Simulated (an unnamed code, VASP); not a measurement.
# Two plane-wave programs on ScAlN2

Contents of INCAR:

```
SYSTEM = ScAlN2
PREC     = Accurate       ! precision mode
ENCUT    = 520            ! plane-wave cutoff, eV
EDIFF    = 1E-6           ! SCF threshold, eV
ISMEAR   = -1             ! smearing method
SIGMA    = 0.02           ! smearing width, eV
LREAL    = .FALSE.        ! projectors in reciprocal space
LASPH    = .TRUE.         ! aspherical terms in the spheres
NELM     = 100            ! most SCF steps
ALGO     = Normal         ! electronic algorithm
ISIF     = 2              ! what is computed and relaxed
LWAVE    = .FALSE.        ! write WAVECAR
LCHARG   = .FALSE.        ! write CHGCAR
GGA      = PE             ! functional
NBANDS   = 20             ! bands
```

Contents of KPOINTS:

```
Automatic mesh
0
G
  10 10 10
  0 0 0
```

POSCAR

```
ScAlN2
1.0
    1.4660784778      0.8464408038      4.7458059540
   -1.4660784778      0.8464408038      4.7458059540
    0.0000000000     -1.6928816076      4.7458059540
Sc Al N
1 1 2
Direct
    1.0000000000      0.0000000000      0.0000000000
    0.5000000000      0.5000000000      0.5000000000
    0.2427762528      0.2427762528      0.2427762528
    0.7572237472      0.7572237472      0.7572237472
```

Input for the unnamed code:

```yaml
crystal:
  lattice:
    - [1.4660784778, 0.8464408038, 4.745805954]
    - [-1.4660784778, 0.8464408038, 4.745805954]
    - [0.0, -1.6928816076, 4.745805954]
  atoms:
    - { symbol: Sc, position: [1.0, 0.0, 0.0] }
    - { symbol: Al, position: [0.5, 0.5, 0.5] }
    - { symbol: "N", position: [0.2427762528, 0.2427762528, 0.2427762528] }
    - { symbol: "N", position: [0.7572237472, 0.7572237472, 0.7572237472] }
kpoints:
  mp_grid: { grid: [10, 10, 10] }
  band_path:
    path:
      - [0.0, 0.0, 0.0]
      - [0.5, 0.5, 0.5]
      - [0.8121261999, 0.1878738001, 0.5]
      - [0.5, -0.1878738001, 0.1878738001]
      - [0.5, 0.0, 0.0]
      - [0.3439369001, -0.3439369001, 0.0]
      - [0.6560630999, 0.0, 0.3439369001]
      - [0.5, 0.0, 0.5]
      - [0.53121262, 0.0, 0.46878738]
    npoints: 1
hamiltonian:
  xc: pbe
scf:
  occupations: { method: fermi_dirac, width: 0.02 }
  n_extra_bands: 5
output:
  forces: true
  stress: true
  eigenvalues: true
```

Change from the starting cell: hydrostatic strain -3.5%.

Alike in both runs: task single point; functional PBE; k mesh 10 × 10 × 10; occupations fermi-dirac, width 0.02 eV; no spin polarisation.

|  | VASP | unnamed code |
| --- | --- | --- |
| version | VASP 6.6.1 | unnamed code |
| potentials or method | VASP PAW PBE potentials, release 64 (Sc_sv, Al, N) | plane waves, PAW |
| plane-wave cutoff (eV) | 520 | 420 |
| valence electrons in the cell | 24 | 24 |

The unnamed code gave:

* pressure (GPa): 34.1
* traceless stress, the component that is largest in VASP (GPa): -0.36
* rms of the force components (eV/Å): 0.026

Q: Which values does VASP return?

A: Pressure (GPa): 35.1; traceless stress, the component that is largest in VASP (GPa): -0.26; rms of the force components (eV/Å): 0.016.

Atom by atom the forces differ by 0.042 eV/Å (rms over components). Both programs put the cell under a high pressure, so it lies far from rest at this level. The functional is the same, so the differences come from potentials, cutoffs and numerics.
